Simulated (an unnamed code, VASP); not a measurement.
**Two plane-wave programs on MoS2**

Contents of INCAR:

```
SYSTEM = MoS2
ALGO = Normal
EDIFF = 1E-6
ENCUT = 520
GGA = PE
ISIF = 2
ISMEAR = 0
IVDW = 12
LASPH = .TRUE.
LCHARG = .FALSE.
LREAL = .FALSE.
LWAVE = .FALSE.
NBANDS = 35
NELM = 80
PREC = Accurate
SIGMA = 0.05
```

KPOINTS

```
k-points
0
G
  12 12 4
  0 0 0
```

File POSCAR:

```
MoS2
1.0
    3.0234000000      0.0000000000      0.0000000000
   -1.5117000000      2.6183412058      0.0000000000
    0.0000000000      0.0000000000     11.4426000000
Mo S
2 4
Direct
    0.6666666667      0.3333333333      0.2501439769
    0.3333333333      0.6666666667      0.7498560231
    0.3333333333      0.6666666667      0.3795985159
    0.6666666667      0.3333333333      0.8793132861
    0.3333333333      0.6666666667      0.1206867139
    0.6666666667      0.3333333333      0.6204014841
```

Input for the unnamed code:

```yaml
crystal:
  lattice:
    - [3.0234, 0.0, 0.0]
    - [-1.5117, 2.6183412058, 0.0]
    - [0.0, 0.0, 11.4426]
  atoms:
    - { symbol: Mo, position: [0.6666666667, 0.3333333333, 0.2501439769] }
    - { symbol: Mo, position: [0.3333333333, 0.6666666667, 0.7498560231] }
    - { symbol: S, position: [0.3333333333, 0.6666666667, 0.3795985159] }
    - { symbol: S, position: [0.6666666667, 0.3333333333, 0.8793132861] }
    - { symbol: S, position: [0.3333333333, 0.6666666667, 0.1206867139] }
    - { symbol: S, position: [0.6666666667, 0.3333333333, 0.6204014841] }
basis:
  ecutwfc: 420
kpoints:
  mp_grid: { grid: [12, 12, 4] }
hamiltonian:
  xc: pbe
  pseudopotentials: { kind: paw, paw: { folder: soft_1 } }
  dispersion: d3bj
scf:
  occupations: { method: gaussian, width: 0.05 }
output:
  forces: true
  stress: true
  eigenvalues: true
```

Alike in both runs: task single point; functional PBE; dispersion D3(BJ); k mesh 12 × 12 × 4; occupations gaussian, width 0.05 eV; no spin polarisation.

```csv
,VASP,unnamed code
version,VASP 6.6.1,unnamed code
potentials or method,"VASP PAW PBE potentials, release 64 (Mo_sv, S)","scalar-relativistic, plane waves, PAW"
plane-wave cutoff (eV),520,420
valence electrons in the cell,52,52
```

```tsv
	VASP	unnamed code	unnamed code less VASP
gap on the k mesh at the Fermi level (eV)	0.55	0.53	-0.021
least direct gap on the mesh (eV)	1.94	1.93	-0.006
rms of the force components (eV/Å)	1.347	1.363	+0.0163
```

Atom by atom the forces differ by 0.016 eV/Å (rms over components).

Run times:

- unnamed code: 3.5 s of wall time on 4 threads of an Arm Neoverse V1, started by `dft run input.yaml --threads 4 --pin off --max-ram 8192MiB --backend cpu --events-out ev --progress --plain --runs-dir out`.

Each run was timed once on a shared host, so it is rough. A run may also have computed things that aren't shown. The unnamed code was a development build.
